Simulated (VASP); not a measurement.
A run of VASP 6.6.1:

The input INCAR:

```
SYSTEM = TlCl
PREC = Accurate
ENCUT = 500
EDIFF = 1E-6
ISMEAR = 0
SIGMA = 0.02
LREAL = .False.
LASPH = .True.
NELM = 120
ALGO = Normal
ISIF = 2
LWAVE = .False.
LCHARG = .False.
GGA = PE
IVDW = 12
NBANDS = 17
GGA_COMPAT = .False.
```

The input KPOINTS:

```
Automatic mesh
0
Gamma
  8 8 8
  0 0 0
```

The input POSCAR:

```
TlCl
1.0
    3.8340000000      0.0000000000      0.0000000000
    0.0000000000      3.8340000000      0.0000000000
    0.0000000000      0.0000000000      3.8340000000
Tl Cl
1 1
Direct
    0.0000000000      0.0000000000      0.0000000000
    0.5000000000      0.5000000000      0.5000000000
```

Potentials or basis: VASP PAW PBE potentials, release 64 (Tl_d, Cl).

Run with:

```bash
$ cat potpaw_PBE.64/Tl_d/POTCAR potpaw_PBE.64/Cl/POTCAR > POTCAR
$ mpirun -np 1 vasp_std > vasp.out
```

Hardware: 1 thread of Intel(R) Xeon(R) Platinum 8488C (Sapphire Rapids) (shared host).

Question: How long does it take, and how much memory?

Answer: It took 12 s on 1 thread of Intel(R) Xeon(R) Platinum 8488C (Sapphire Rapids), with other jobs on the host, peak memory 0.18 GiB. Counts: scf iterations 12, k points 35.
